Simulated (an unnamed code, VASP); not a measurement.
# One calculation of AlAs, two programs

Contents of INCAR:

```
  PREC = Accurate
  ENCUT = 500
  EDIFF = 1E-6
  ISMEAR = -1
  SIGMA = 0.05
  LREAL = False
  LASPH = True
  NELM = 120
  ALGO = Normal
  ISIF = 2
  LWAVE = False
  LCHARG = True
  GGA = PS
  LELF = True
  LVHAR = True
  NBANDS = 11
  GGA_COMPAT = False
```

File KPOINTS:

```
Automatic mesh
0
Gamma
  10 10 10
```

POSCAR

```
AlAs
1.0
    0.0283040000      2.8445520000      2.8445520000
    2.8445520000      0.0283040000      2.8445520000
    2.8445520000      2.8445520000      0.0283040000
Al As
1 1
Direct
    0.0000000000      0.0000000000      0.0000000000
    0.7500000000      0.7500000000      0.7500000000
```

Input for the unnamed code:

```yaml
crystal:
  lattice:
    - [0.028304, 2.844552, 2.844552]
    - [2.844552, 0.028304, 2.844552]
    - [2.844552, 2.844552, 0.028304]
  atoms:
    - { symbol: Al, position: [0.0, 0.0, 0.0] }
    - { symbol: As, position: [0.75, 0.75, 0.75] }
kpoints:
  mp_grid: { grid: [10, 10, 10] }
  band_path:
    path:
      - [0.0, 0.0, 0.0]
      - [-0.5, -0.5, -0.5]
      - [-0.5, -0.247543133, -0.752456867]
      - [-0.247543133, 0.247543133, -0.5]
      - [0.0, 0.0, -0.5]
      - [0.0, 0.0, 0.0]
      - [0.0, 0.3737715665, -0.3737715665]
      - [-0.3737715665, 0.0, -0.6262284335]
      - [-0.5, 0.0, -0.5]
    npoints: 5
scf:
  occupations: { method: fermi_dirac, width: 0.05 }
hamiltonian:
  xc: pbesol
  pseudopotentials: { kind: all_electron, lapw: { basis_error: 0.0005 } }
output:
  forces: true
  stress: true
  eigenvalues: true
```

Change from the starting cell: equal xy, yz and zx shear strains of +1 %.

Alike in both runs: task single point; functional PBEsol; k mesh 10 × 10 × 10; occupations fermi-dirac, width 0.05 eV; no spin polarisation.

|  | VASP | unnamed code |
| --- | --- | --- |
| version | VASP 6.6.1 | unnamed code |
| potentials or method | VASP PAW PBE potentials, release 64 (Al, As), cutoff 500 eV | all-electron LAPW, scalar-relativistic |

The unnamed code gave:

```
pressure (GPa)                                                : 0.5
traceless stress, the component that is largest in VASP (GPa) : -0.75
rms of the force components (eV/Å)                            : 0.077
```

Q: Estimate VASP's values.

A: Pressure (GPa): 0.8; traceless stress, the component that is largest in VASP (GPa): -0.76; rms of the force components (eV/Å): 0.079.

VASP's potentials were made for PBE, not for PBEsol. Atom by atom the forces differ by 0.002 eV/Å (rms over components). The unnamed code ran all-electron here, and VASP with PAW potentials.

How long it took:

|  | unnamed code | VASP |
| --- | --- | --- |
| wall time | 51 s | not given |
| run on | 1 thread | 1 core |
| processor | Arm Neoverse V1 | Intel Xeon 6975P-C (Granite Rapids) |
| launch command | `dft run input.yaml --threads 1 --pin off --max-ram 3072MiB --backend cpu --events-out ev --progress --plain --runs-dir out` | `mpirun -np 1 vasp_std > vasp.out` |

Each run was timed once on a shared host, so it is rough. A time includes anything else that the run computed. The unnamed code was a development build. These times show the scale of the cost.
